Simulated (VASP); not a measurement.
A run of VASP 6.6.1:

File INCAR:

```
SYSTEM = In2SiH2
ALGO     = Normal         ! electronic algorithm
EDIFF    = 1E-6           ! SCF threshold, eV
ENCUT    = 500            ! plane-wave cutoff, eV
GGA      = PE             ! functional
GGA_COMPAT= .FALSE.      
ISIF     = 2              ! what is computed and relaxed
ISMEAR   = 0              ! smearing method
LASPH    = .TRUE.         ! aspherical terms in the spheres
LCHARG   = .FALSE.        ! write CHGCAR
LREAL    = .FALSE.        ! projectors in reciprocal space
LWAVE    = .FALSE.        ! write WAVECAR
NBANDS   = 24             ! bands
NELM     = 120            ! most SCF steps
PREC     = Accurate       ! precision mode
SIGMA    = 0.15           ! smearing width, eV
```

KPOINTS

```
k-points
0
G
  3 3 2
  0 0 0
```

POSCAR

```
In2SiH2
1.0
    3.4693303705      0.0000000000      0.0000000000
    0.0000000000      3.4693303705      0.0000000000
    0.0000000000      0.0000000000      6.5606006664
In Si H
2 1 2
Direct
    0.5000000000      0.5000000000      0.7190605711
    0.5000000000      0.5000000000      0.2809394289
    0.0000000000      0.0000000000      0.0000000000
    0.5000000000      0.0000000000      0.5000000000
    0.0000000000      0.5000000000      0.5000000000
```

Potentials or basis: VASP PAW PBE potentials, release 64 (In_d, Si, H).

The run is started by

```sh
$ cat potpaw_PBE.64/In_d/POTCAR potpaw_PBE.64/Si/POTCAR potpaw_PBE.64/H/POTCAR > POTCAR
$ mpirun -np 1 vasp_std > vasp.out
```

Hardware: 1 thread of Intel Xeon 8259CL, with other jobs on the host.

Question: How long does it take, and how much memory?

Answer: It took 25 s on 1 thread of Intel Xeon 8259CL (shared host), peak memory 0.19 GiB. Counts: scf iterations 15, k points 6.
